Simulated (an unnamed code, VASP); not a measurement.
## One calculation of Sr4Ir, two programs

```
CELL_PARAMETERS angstrom
-3.70591 3.70591 3.70591
3.70591 -3.70591 3.70591
3.70591 3.70591 -3.70591
ATOMIC_POSITIONS crystal
Sr 0.50000 0.50000 0.50000
Sr 0.00000 0.00000 0.50000
Sr 0.00000 0.50000 0.00000
Sr 0.50000 0.00000 0.00000
Ir 0.00000 0.00000 0.00000
```

Alike in both runs: task relaxation of cell and atoms; functional PBE; k mesh 8 × 8 × 8; occupations gaussian, width 0.1 eV; no spin polarisation.

|  | VASP | unnamed code |
| --- | --- | --- |
| version | VASP 6.6.1 | unnamed code |
| potentials or method | VASP PAW PBE potentials, release 64 (Sr_sv, Ir) | scalar-relativistic, plane waves, PAW |
| plane-wave cutoff (eV) | 600 | 420 |
| valence electrons in the cell | 49 | 57 |

|  | VASP | unnamed code | unnamed code less VASP |
| --- | --- | --- | --- |
| gap on the k mesh at the Fermi level, each at its own relaxed structure (eV) | none | none | - |
| relaxed volume (Å³/atom) | 40.79 | 40.72 | -0.075 |
| relaxed length of the cell vector where the two differ most in proportion (Å) | 6.423 | 6.419 | -0.0040 |

A gap of «none» marks a metal or a gap that the smearing closes. VASP's potentials hold 49 valence electrons a cell and the unnamed code's 57, so a difference there can come from the potentials and not from the codes.

Spin-orbit coupling is off throughout.

How long it took:

|  | VASP | unnamed code |
| --- | --- | --- |
| wall time | not given | 15 s |
| run on | 1 core | 1 thread |
| processor | Intel Xeon Platinum 8259CL (Skylake/Cascade Lake) | Intel Xeon Platinum 8581C (Emerald Rapids) |
| launch command | `mpirun -np 1 vasp_std > vasp.out` | `dft run input.yaml --threads 1 --pin off --max-ram 2560MiB --backend cpu --events-out ev --progress --plain --runs-dir out` |

Each time is that of a single run on a host shared with other jobs, which can slow it. The unnamed code's time covers its whole relaxation, of 2 steps. The unnamed code was a development build.
